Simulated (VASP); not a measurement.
# CuSi16 (a cell with a defect) in VASP: further runs, part 2 of 2

VASP 6.6.1.

## (3) Relaxation of the atoms, PBE

INCAR reads:

```
SYSTEM = CuSi16
PREC     = Accurate       ! precision mode
ENCUT    = 520            ! plane-wave cutoff, eV
EDIFF    = 1E-6           ! SCF threshold, eV
ISMEAR   = 0              ! smearing method
SIGMA    = 0.05           ! smearing width, eV
LREAL    = Auto         
LASPH    = .True.         ! aspherical terms in the spheres
NELM     = 100            ! most SCF steps
ALGO     = Normal         ! electronic algorithm
ISIF     = 2              ! what is computed and relaxed
LWAVE    = .False.        ! write WAVECAR
LCHARG   = .False.        ! write CHGCAR
GGA      = PE             ! functional
IBRION   = 2              ! ionic algorithm
NSW      = 80             ! ionic steps
EDIFFG   = -0.03          ! ionic threshold
NELECT   = 74.0
```

KPOINTS reads:

```
Automatic mesh
0
Gamma
  2 2 2
  0 0 0
```

POSCAR reads:

```
CuSi16
1.0
    0.0000000000      5.4300000000      5.4300000000
    5.4300000000      0.0000000000      5.4300000000
    5.4300000000      5.4300000000      0.0000000000
Si Cu
16 1
Direct
    0.0000000000      0.0000000000      0.0000000000
    0.1250000000      0.1250000000      0.1250000000
    0.0000000000      0.0000000000      0.5000000000
    0.1250000000      0.1250000000      0.6250000000
    0.0000000000      0.5000000000      0.0000000000
    0.1250000000      0.6250000000      0.1250000000
    0.0000000000      0.5000000000      0.5000000000
    0.1250000000      0.6250000000      0.6250000000
    0.5000000000      0.0000000000      0.0000000000
    0.6250000000      0.1250000000      0.1250000000
    0.5000000000      0.0000000000      0.5000000000
    0.6250000000      0.1250000000      0.6250000000
    0.5000000000      0.5000000000      0.0000000000
    0.6250000000      0.6250000000      0.1250000000
    0.5000000000      0.5000000000      0.5000000000
    0.6250000000      0.6250000000      0.6250000000
    0.8047103700      0.8087424700      0.5748430900
```

Potentials or basis: VASP PAW PBE potentials, release 64 (Si, Cu).

Launch:

```sh
$ cat potpaw_PBE.64/Si/POTCAR potpaw_PBE.64/Cu/POTCAR > POTCAR
$ mpirun -np 1 vasp_std > vasp.out
```

OUTCAR:

```text
SYSTEM = CuSi16
   PREC = Accurate
   ENCUT = 520
   EDIFF = 1E-6
   ISMEAR = 0
   LREAL = Auto
   LASPH = .True.
   NELM = 100
   ISIF = 2
   GGA = PE
   IBRION = 2
   NSW = 80
   EDIFFG = -0.03
   NELECT = 74.0

 ion  position               nearest neighbor table
   1  0.000  0.000  0.000-   2 2.35   4 2.35   6 2.35  10 2.35
   2  0.125  0.125  0.125-   1 2.35   3 2.35   5 2.35   9 2.35
   3  0.000  0.000  0.500-  17 2.29   4 2.35   8 2.35  12 2.35   2 2.35
   4  0.125  0.125  0.625-   1 2.35   3 2.35   7 2.35  11 2.35
   5  0.000  0.500  0.000-   2 2.35   6 2.35   8 2.35  14 2.35
   6  0.125  0.625  0.125-   1 2.35   5 2.35   7 2.35  13 2.35
   7  0.000  0.500  0.500-  17 2.27   6 2.35   8 2.35  16 2.35   4 2.35
   8  0.125  0.625  0.625-  17 2.26   5 2.35   7 2.35  15 2.35   3 2.35
   9  0.500  0.000  0.000-   2 2.35  10 2.35  12 2.35  14 2.35
  10  0.625  0.125  0.125-   1 2.35   9 2.35  11 2.35  13 2.35
  11  0.500  0.000  0.500-  17 2.24  10 2.35  12 2.35  16 2.35   4 2.35
  12  0.625  0.125  0.625-  17 2.24   9 2.35  11 2.35  15 2.35   3 2.35
  13  0.500  0.500  0.000-   6 2.35  10 2.35  14 2.35  16 2.35
  14  0.625  0.625  0.125-   5 2.35   9 2.35  13 2.35  15 2.35
  15  0.500  0.500  0.500-   8 2.35  12 2.35  14 2.35  16 2.35
  16  0.625  0.625  0.625-  17 2.22  11 2.35  13 2.35  15 2.35   7 2.35
  17  0.805  0.809  0.575-  16 2.22  12 2.24  11 2.24   8 2.26   7 2.27   3 2.29

  LATTYP: Found a face centered cubic cell.
 ALAT       =    10.8600000000

  Lattice vectors:

 A1 = (   0.0000000000,   5.4300000000,   5.4300000000)
 A2 = (   5.4300000000,   0.0000000000,   5.4300000000)
 A3 = (   5.4300000000,   5.4300000000,   0.0000000000)

Analysis of symmetry for initial positions (statically):
=====================================================================
 Subroutine PRICEL returns:
 Original cell was already a primitive cell.

 Routine SETGRP: Setting up the symmetry group for a
 face centered cubic supercell.

 Subroutine GETGRP returns: Found  1 space group operations
 (whereof  1 operations were pure point group operations)
 out of a pool of 48 trial point group operations.

The static configuration has the point symmetry C_1 .

Analysis of symmetry for dynamics (positions and initial velocities):
[... 150 lines left out ...]
   LHFCALC =     F    Hartree Fock is set to
   AEXX    =    0.0000 exact exchange contribution
   IVDW    =     0    specifies the selected vdW correction
   LEPSILON=     F    determine dielectric tensor
   LRPA    =     F    only Hartree local field effects (RPA)
 conjugate gradient relaxation of ions
 non-spin polarized calculation
 Gauss-broadening in eV      SIGMA  =   0.05
  energy-cutoff  :      520.00
  volume of cell :      320.21
 maximum number of plane-waves:      8646
 NGX is ok and might be reduce to    60

--------------------------------------- Ionic step        1  -------------------------------------------

 number of electron      74.0000005 magnetization

 Free energy of the ion-electron system (eV)
  ---------------------------------------------------
  ext. energy  EPLUGINS =         0.00000000
  ---------------------------------------------------
  free energy    TOTEN  =       -93.56303442 eV

  energy without entropy =      -93.55416461  energy(sigma->0) =      -93.55859952

------------------------ aborting loop because EDIFF is reached ----------------------------------------

  FORCE on cell =-STRESS in cart. coord.  units (eV):
  Direction    XX          YY          ZZ          XY          YZ          ZX
  --------------------------------------------------------------------------------------
  -------------------------------------------------------------------------------------
  Total        2.2725658      2.3022027      2.2963088     -2.1749933      2.2106858      2.2466847
  in kB       11.3709711     11.5192622     11.4897712    -10.8827592     11.0613496     11.2414731
  external PRESSURE =      11.4600015 kB  Pullay stress =       0.0000000 kB
[... 134 lines left out ...]
  FREE ENERGIE OF THE ION-ELECTRON SYSTEM (eV)
  ---------------------------------------------------
  free  energy   TOTEN  =       -93.9991219324 eV

  energy  without entropy=      -93.9920335901  energy(sigma->0) =      -93.99557776

[... ionic steps 4 to 38 ...]

--------------------------------------- Ionic step       39  -------------------------------------------

 number of electron      74.0000000 magnetization

------------------------ aborting loop because EDIFF is reached ----------------------------------------
[... 97 lines left out ...]
--------------------------------------- Ionic step       41  -------------------------------------------

 number of electron      74.0000002 magnetization

 Free energy of the ion-electron system (eV)
  ---------------------------------------------------
  ext. energy  EPLUGINS =         0.00000000
  ---------------------------------------------------
  free energy    TOTEN  =       -94.22230972 eV

  energy without entropy =      -94.22039194  energy(sigma->0) =      -94.22135083

 E-fermi :   6.4020     XC(G=0):  -9.6100

 val. band max:        6.3449458455   @ k =   0.0000   0.0000   0.0000
 cond. band min:       6.4590596403   @ k =   0.0000   0.0000   0.0000
 fundamental gap:      0.1141137948
 Fermi energy:         6.4020027590

 k-point     1 :       0.0000    0.0000    0.0000
  band No.  band energies     occupation
      1      -5.8945      2.00000
      2      -3.5316      2.00000
      3      -3.5108      2.00000
      4      -3.4899      2.00000
      5      -3.4665      2.00000
      6      -2.0055      2.00000
[... 425 lines left out ...]
  FREE ENERGIE OF THE ION-ELECTRON SYSTEM (eV)
  ---------------------------------------------------
  free  energy   TOTEN  =       -94.2223097248 eV

  energy  without entropy=      -94.2203919408  energy(sigma->0) =      -94.22135083

 reached required accuracy - stopping structural energy minimisation
```

OSZICAR:

```text
N       E                     dE             d eps       ncg     rms          rms(c)
DAV:   1     0.357220600940E+03    0.35722E+03   -0.28142E+04   736   0.140E+03
DAV:   2    -0.465487012046E+02   -0.40377E+03   -0.38581E+03   760   0.273E+02
DAV:   3    -0.949337188090E+02   -0.48385E+02   -0.46462E+02   992   0.905E+01
DAV:   4    -0.971655371187E+02   -0.22318E+01   -0.21888E+01  1018   0.201E+01
[... 355 lines left out ...]
DAV:   2    -0.942223357516E+02   -0.25885E-03   -0.29730E-03  1144   0.319E-01    0.467E-02
DAV:   3    -0.942223156304E+02    0.20121E-04   -0.10986E-04  1152   0.191E-01    0.282E-02
DAV:   4    -0.942223124572E+02    0.31732E-05   -0.80707E-05  1096   0.230E-01    0.162E-02
DAV:   5    -0.942223097309E+02    0.27263E-05   -0.25657E-05  1056   0.129E-01    0.401E-03
DAV:   6    -0.942223097248E+02    0.60763E-08   -0.35170E-06   800   0.159E-02
  41 F= -.94222310E+02 E0= -.94221351E+02  d E =-.775207E-03
```

Run time: 50 min. Hardware: 1 thread of Intel Xeon 6975P-C (Granite Rapids), shared host; peak memory 0.54 GiB.

Results:

```
Free energy                  : -94.2223 eV
Energy gained by relaxing    : 38.8 meV/atom
Ionic steps                  : 41
Largest force after relaxing : 0.021 eV/Å
```

Forces in eV/Å, atoms in the order of the input:
```
Si  -0.006 -0.010  0.011
Si  -0.002  0.001 -0.006
Si   0.004  0.004  0.007
Si   0.005  0.016  0.001
Si   0.007 -0.003  0.000
Si   0.001 -0.001  0.005
Si  -0.008 -0.006 -0.002
Si  -0.001 -0.015  0.001
Si  -0.012  0.002  0.002
Si   0.013 -0.001 -0.011
Si   0.001 -0.008 -0.003
Si  -0.007 -0.002 -0.001
Si   0.001  0.002  0.017
Si   0.011  0.013 -0.007
Si   0.001  0.000 -0.008
Si  -0.007 -0.009  0.000
Cu   0.001  0.018 -0.010
```

Step by step:
```
step  energy change (eV)  largest force (eV/Å)  pressure (GPa)
   1              0.0000                1.9258            1.15
   3             -0.4361                0.6086            0.22
   5             -0.4863                0.3733            0.17
   7             -0.5183                0.3042            0.06
   9             -0.5720                0.1995           -0.15
  11             -0.5943                0.2153           -0.39
  13             -0.6073                0.1118           -0.50
  15             -0.6099                0.1370           -0.55
  17             -0.6130                0.1127           -0.57
  19             -0.6136                0.1152           -0.58
  21             -0.6192                0.1367           -0.63
  23             -0.6223                0.1255           -0.68
  25             -0.6319                0.0987           -0.75
  27             -0.6383                0.1308           -0.82
  29             -0.6383                0.2259           -0.99
  31             -0.6474                0.1164           -0.93
  33             -0.6518                0.0674           -0.91
  35             -0.6547                0.0445           -0.89
  37             -0.6563                0.0591           -0.86
  39             -0.6581                0.0410           -0.82
  41             -0.6593                0.0208           -0.78
```

Final structure:
```xyz
17
Lattice="0.0000 5.4300 5.4300 5.4300 0.0000 5.4300 5.4300 5.4300 0.0000" Properties=species:S:1:pos:R:3 pbc="T T T"
Si    5.4865    5.4925   10.8037
Si    1.3815    1.3812    1.3613
Si    2.7510    2.7479    0.0530
Si    4.1531    4.1537    1.3034
Si    8.0919    5.4558    2.7714
Si    4.0746    1.3856    4.0614
Si    5.3877    2.7281    2.6760
Si    6.7343    4.1323    4.1497
Si    5.4577    8.0895    2.7748
Si    1.3798    4.0762    4.0680
Si    2.7260    5.3830    2.6799
Si    4.1348    6.7291    4.1528
Si    8.0791    8.0793    5.4164
Si    3.9334    3.9303    6.9390
Si    5.2596    5.2539    5.5499
Si    6.6932    6.6916    6.7070
Cu    7.8085    7.8009    8.4535
```

Caveat: the k points lie up to 0.50 Å⁻¹ apart; the cell carries a net charge on a neutralising background, which shifts energy and pressure; the cell is charged against a uniform background, so pressure and absolute levels hang on convention.
